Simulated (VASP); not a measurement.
A run of VASP 6.6.1 is set up as follows.

INCAR

```
ALGO = Normal
EDIFF = 1E-7
EDIFFG = -0.08
ENCUT = 750
GGA = PE
GGA_COMPAT = F
IBRION = 2
ISIF = 3
ISMEAR = 0
LASPH = T
LCHARG = F
LREAL = F
LWAVE = F
NELM = 120
NELMIN = 4
NSW = 36
PREC = Accurate
SIGMA = 0.2
```

File KPOINTS:

```
k-points
0
Gamma
  5 5 3
```

POSCAR

```
Li3ZrO
1.0
    3.0113249500      0.0000000000      0.0000000000
    0.0000000000      3.0113249500      0.0000000000
    0.0000000000      0.0000000000      6.5741002300
Li Zr O
3 1 1
Direct
    0.0000000000      0.0000000000      0.3342831400
    0.0000000000      0.0000000000      0.6657168600
    0.5000000000      0.5000000000      0.5000000000
    0.0000000000      0.0000000000      0.0000000000
    0.5000000000      0.5000000000      0.0000000000
```

Potentials or basis: VASP PAW PBE potentials, release 64 (Li_sv, Zr_sv, O).

Command:

```bash
$ cat potpaw_PBE.64/Li_sv/POTCAR potpaw_PBE.64/Zr_sv/POTCAR potpaw_PBE.64/O/POTCAR > POTCAR
$ mpirun -np 1 vasp_std > vasp.out
```

(1) What does it give for the relaxed volume?

(2) Predict the band gap on the k mesh.

Results:

(1) 18.28 Å³/atom.

(2) zero (an odd number of electrons rules out a gap without spin polarisation).

Caveat: the k points lie up to 0.41 Å⁻¹ apart in the final cell, too coarse for converged energies and pressures of a metal; the volume moved by over 15 % at a fixed basis, so the end points are rough.

The PBE cell relaxation behind this (5 atoms in its input) took 7.6 min of wall time on one MPI rank of Intel Xeon 8481C. The host was shared, so the time is rough.
